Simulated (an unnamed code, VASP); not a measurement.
Hg3IrN2: VASP beside the unnamed code

```
CELL_PARAMETERS angstrom
5.91066 0.00000 0.00000
-2.95533 5.11878 0.00000
0.00000 0.00000 4.94523
ATOMIC_POSITIONS crystal
Hg 0.50000 0.00000 0.00000
Hg 0.00000 0.50000 0.00000
Hg 0.50000 0.50000 0.00000
Ir 0.00000 0.00000 0.00000
N 0.00000 0.00000 0.61534
N 0.00000 0.00000 0.38466
```

Alike in both runs: task single point; functional r2SCAN; k mesh 6 × 6 × 6; occupations gaussian, width 0.1 eV; no spin polarisation.

|  | VASP | unnamed code |
| --- | --- | --- |
| version | VASP 6.6.1 | unnamed code |
| potentials or method | VASP PAW PBE potentials, release 64 (Hg, Ir, N) | scalar-relativistic, plane waves, PAW |
| plane-wave cutoff (eV) | 520 | 500 |
| valence electrons in the cell | 55 | 87 |

```tsv
	VASP	unnamed code	unnamed code less VASP
gap on the k mesh at the Fermi level (eV)	none	none	-
pressure (GPa)	-1.5	-2.4	-0.97
traceless stress, the component that is largest in VASP (GPa)	0.82	-0.29	-1.111
rms of the force components (eV/Å)	0.005	0.305	+0.2992
```

VASP's potentials were made for PBE, not for r2SCAN. Atom by atom the forces differ by 0.310 eV/Å (rms over components). A gap of «none» marks a metal or a gap that the smearing closes. One of these differences is far larger than is usual between the two programs; its cause wasn't traced. With one functional, cell and mesh, what is left measures potentials, basis and numerics. VASP's potentials hold 55 valence electrons a cell and the unnamed code's 87, so a difference there can come from the potentials and not from the codes.

Spin-orbit coupling is off throughout. Noted on VASP's run: the standard files for N, O and F lose accuracy on very short bonds.

Cost of the runs:

- unnamed code: 29 s of wall time on 1 thread of an Arm Neoverse V1, started by `dft run input.yaml --threads 1 --pin off --max-ram 2560MiB --backend cpu --events-out ev --progress --plain --runs-dir out`.

Each run was timed once on a shared host, so it is rough. A run may also have computed things that aren't shown. The unnamed code was a development build.
